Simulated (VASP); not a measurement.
Wanted: the native input for a VASP 6.6.1 run.

```yaml
Task: single point
Functional: r2SCAN
Potentials_or_basis: VASP PAW PBE potentials, release 64 (Al, N)
Cutoff: 580 eV
k_mesh: 9 × 9 × 1
Occupations: gaussian, width 0.02 eV
Spin: no spin polarisation
Dipole_correction: yes
Further_INCAR_settings: ALGO = Normal; EDIFF = 1e-06; NBANDS = 11
```

The system is AlN, a slab with vacuum.

```xyz
2
Lattice="3.1600 0.0000 0.0000 -1.5800 2.7366 0.0000 0.0000 0.0000 28.0000" Properties=species:S:1:pos:R:3 pbc="T T T"
Al    0.0000    1.8244   14.2855
N     1.5800    0.9122   13.7145
```

These files were run (other wordings do the same):

POSCAR

```
AlN
1.0
    3.1600000000      0.0000000000      0.0000000000
   -1.5800000000      2.7366402759      0.0000000000
    0.0000000000      0.0000000000     28.0000000000
Al N
1 1
Direct
    0.3333333333      0.6666666667      0.5101964286
    0.6666666667      0.3333333333      0.4898035714
```

INCAR.step1

```
PREC     = Accurate       # precision mode
ENCUT    = 580            # plane-wave cutoff, eV
ISMEAR   = 0              # smearing method
SIGMA    = 0.02           # smearing width, eV
LREAL    = F              # projectors in reciprocal space
LASPH    = T              # aspherical terms in the spheres
NELM     = 120            # most SCF steps
LDIPOL   = T            
IDIPOL   = 3            
DIPOL    = 0.5 0.5 0.500
NBANDS   = 11             # bands
GGA      = PE             # functional
ALGO     = Normal         # electronic algorithm
EDIFF    = 1E-5           # SCF threshold, eV
LWAVE    = T              # write WAVECAR
LCHARG   = F              # write CHGCAR
GGA_COMPAT= F            
NELMDL   = -8
```

INCAR.step2

```
PREC     = Accurate       # precision mode
ENCUT    = 580            # plane-wave cutoff, eV
EDIFF    = 1E-6           # SCF threshold, eV
ISMEAR   = 0              # smearing method
SIGMA    = 0.02           # smearing width, eV
LREAL    = F              # projectors in reciprocal space
LASPH    = T              # aspherical terms in the spheres
NELM     = 120            # most SCF steps
ALGO     = Normal         # electronic algorithm
ISIF     = 2              # what is computed and relaxed
LWAVE    = F              # write WAVECAR
LCHARG   = T              # write CHGCAR
LDIPOL   = T            
IDIPOL   = 3            
DIPOL    = 0.5 0.5 0.500
METAGGA  = R2SCAN         # meta-GGA
LMIXTAU  = T            
LELF     = T              # ELF
LVHAR    = T            
LVACPOTAV= T            
NBANDS   = 11             # bands
ISTART   = 1            
GGA_COMPAT= F
```

KPOINTS

```
regular mesh
0
Gamma
  9 9 1
```

Potentials or basis: VASP PAW PBE potentials, release 64 (Al, N).

Launch:

```bash
$ cat potpaw_PBE.64/Al/POTCAR potpaw_PBE.64/N/POTCAR > POTCAR
$ cp INCAR.step1 INCAR
$ mpirun -np 1 vasp_std > vasp.out
$ cp INCAR.step2 INCAR
$ mpirun -np 1 vasp_std > vasp.out
```

It gave:

```yaml
Largest_force: 3.881 eV/Å
Band_gap_on_the_k_mesh: 1.96 eV
```

Caveat: the PAW data sets were made with another functional, which shifts forces and pressure a little.

It took 3 min on 1 thread of Intel(R) Xeon(R) 6975P-C (Granite Rapids), on a shared host, peak memory 0.46 GiB.
